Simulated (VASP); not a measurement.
A run of VASP 6.6.1:

INCAR

```
  ALGO = Normal
  EDIFF = 1E-6
  ENCUT = 520
  GGA = PS
  ISIF = 2
  ISMEAR = -1
  LASPH = T
  LCHARG = F
  LREAL = F
  LWAVE = F
  NBANDS = 16
  NELM = 100
  PREC = Accurate
  SIGMA = 0.03
```

The input KPOINTS:

```
k-points
0
Gamma
  4 4 3
```

Contents of POSCAR:

```
Te
1.0
    4.4540000000      0.0000000000      0.0000000000
   -2.2270000000      3.8572771485      0.0000000000
    0.0000000000      0.0000000000      5.9240000000
Te
3
Direct
    0.7310000000      0.7310000000      0.0000000000
    0.0000000000      0.2690000000      0.6666666667
    0.2690000000      0.0000000000      0.3333333333
```

Potentials or basis: VASP PAW PBE potentials, release 64 (Te).

The run is started by

```sh
$ cat potpaw_PBE.64/Te/POTCAR > POTCAR
$ mpirun -np 1 vasp_std > vasp.out
```

Hardware: 1 thread of Intel(R) Xeon(R) Platinum 8559C (Emerald Rapids) (shared host).

Problem. Estimate the wall time of this run.

Solution. It took 17 s on 1 thread of Intel(R) Xeon(R) Platinum 8559C (Emerald Rapids), on a shared host, peak memory 0.22 GiB. Counts: scf iterations 12, k points 9.
